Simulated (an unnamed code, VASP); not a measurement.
## One calculation of GaN, two programs

```
CELL_PARAMETERS angstrom
3.15099 0.00000 0.00000
-1.57550 2.72884 0.00000
0.00000 0.00000 5.13126
ATOMIC_POSITIONS crystal
Ga 0.33333 0.66667 0.99911
Ga 0.66667 0.33333 0.49911
N 0.33333 0.66667 0.37589
N 0.66667 0.33333 0.87589
```

Alike in both runs: task single point; functional r2SCAN; k mesh 9 × 9 × 4; no spin polarisation.

|  | VASP | unnamed code |
| --- | --- | --- |
| version | VASP 6.6.1 | unnamed code |
| potentials or method | VASP PAW PBE potentials, release 64 (Ga_d, N_h) | plane waves, PAW |
| plane-wave cutoff (eV) | 1460 | 500 |
| occupations | gaussian, width 0.01 eV | fixed |
| valence electrons in the cell | 36 | 36 |

|  | VASP | unnamed code | unnamed code less VASP |
| --- | --- | --- | --- |
| gap on the k mesh at the Fermi level (eV) | 2.55 | 2.56 | +0.010 |
| pressure (GPa) | 7.5 | 6.4 | -1.11 |
| traceless stress, the component that is largest in VASP (GPa) | -0.05 | -0.03 | +0.016 |
| rms of the force components (eV/Å) | 0.003 | 0.003 | +0.0001 |

VASP's potentials were made for PBE, not for r2SCAN. Atom by atom the forces differ by 0.000 eV/Å (rms over components).

Cost of the runs:

- unnamed code: 4.1 s of wall time on 2 threads of an Arm Neoverse V1, started by `dft run input.yaml --threads 2 --pin off --max-ram 3686MiB --backend cpu --events-out ev --progress --plain --runs-dir out`.

Each run was timed once on a host shared with other jobs, which can slow it. A time includes anything else that the run computed. The unnamed code was a development build. These times show the scale of the cost.
